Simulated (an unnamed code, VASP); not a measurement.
Two plane-wave programs on PPt

File POSCAR:

```
PPt
1.0
   -0.0133083209      2.6616641766      2.6616641766
    2.6483558557      0.0000000000      2.6483558557
    2.6616641766      2.6616641766     -0.0133083209
Pt P
1 1
Direct
    0.0000000000      0.0000000000      0.0000000000
    0.2500000000      0.2500000000      0.2500000000
```

File INCAR.step1:

```
SYSTEM = PPt
PREC = Accurate ; ENCUT = 520
ISMEAR = 0 ; SIGMA = 0.05
LREAL = .FALSE. ; LASPH = .TRUE.
NELM = 80 ; NBANDS = 14
GGA = PE ; ALGO = Normal
EDIFF = 1E-4 ; LWAVE = .TRUE.
LCHARG = .FALSE.
```

Contents of INCAR.step2:

```
SYSTEM = PPt
PREC = Accurate ; ENCUT = 520
EDIFF = 1E-6 ; ISMEAR = 0
SIGMA = 0.05 ; LREAL = .FALSE.
LASPH = .TRUE. ; NELM = 80
ALGO = Normal ; ISIF = 2
LWAVE = .FALSE. ; LCHARG = .TRUE.
METAGGA = R2SCAN ; LMIXTAU = .TRUE.
LELF = .TRUE. ; LVHAR = .TRUE.
NBANDS = 14 ; ISTART = 1
```

The input KPOINTS:

```
regular mesh
0
G
  12 12 12
  0 0 0
```

Input for the unnamed code:

```yaml
crystal:
  lattice:
    - [-0.0133083209, 2.6616641766, 2.6616641766]
    - [2.6483558557, 0.0, 2.6483558557]
    - [2.6616641766, 2.6616641766, -0.0133083209]
  atoms:
    - { symbol: Pt, position: [0.0, 0.0, 0.0] }
    - { symbol: P, position: [0.25, 0.25, 0.25] }
basis:
  ecutwfc: 500
  ecutrho_ratio: 4
kpoints:
  mp_grid: { grid: [12, 12, 12] }
hamiltonian:
  xc: r2scan
scf:
  occupations: { method: gaussian, width: 0.05 }
output:
  forces: true
  stress: true
  eigenvalues: true
```

Change from the starting cell: strain e5 = -0.01, atoms carried along.

Alike in both runs: task single point; functional r2SCAN; k mesh 12 × 12 × 12; occupations gaussian, width 0.05 eV; no spin polarisation.

|  | VASP | unnamed code |
| --- | --- | --- |
| version | VASP 6.6.1 | unnamed code |
| potentials or method | VASP PAW PBE potentials, release 64 (Pt, P), cutoff 520 eV | scalar-relativistic, plane waves, PAW |
| valence electrons in the cell | 15 | 23 |

|  | VASP | unnamed code | unnamed code less VASP |
| --- | --- | --- | --- |
| gap on the k mesh at the Fermi level (eV) | none | none | - |
| pressure (GPa) | -0.1 | 0.0 | +0.11 |
| traceless stress, the component that is largest in VASP (GPa) | 0.33 | 0.32 | -0.016 |
| rms of the force components (eV/Å) | 0.072 | 0.072 | -0.0002 |

VASP's potentials were made for PBE, not for r2SCAN. Atom by atom the forces differ by 0.000 eV/Å (rms over components). A gap of «none» marks a metal or a gap that the smearing closes. VASP's potentials hold 15 valence electrons a cell and the unnamed code's 23, so a difference there can come from the potentials and not from the codes.

Neither program's run includes spin-orbit coupling.

Run times:

|  | unnamed code | VASP |
| --- | --- | --- |
| wall time | 14 s | not given |
| run on | 2 threads | 1 core |
| processor | Arm Neoverse V2 | Intel Xeon Platinum 8488C (Sapphire Rapids) |
| launch command | `dft run input.yaml --threads 2 --pin off --max-ram 2662MiB --backend cpu --events-out ev --progress --plain --runs-dir out` | `mpirun -np 1 vasp_std > vasp.out` |

Each time is that of a single run on a host shared with other jobs, which can slow it. A run may also have computed things that aren't shown. The unnamed code was a development build.
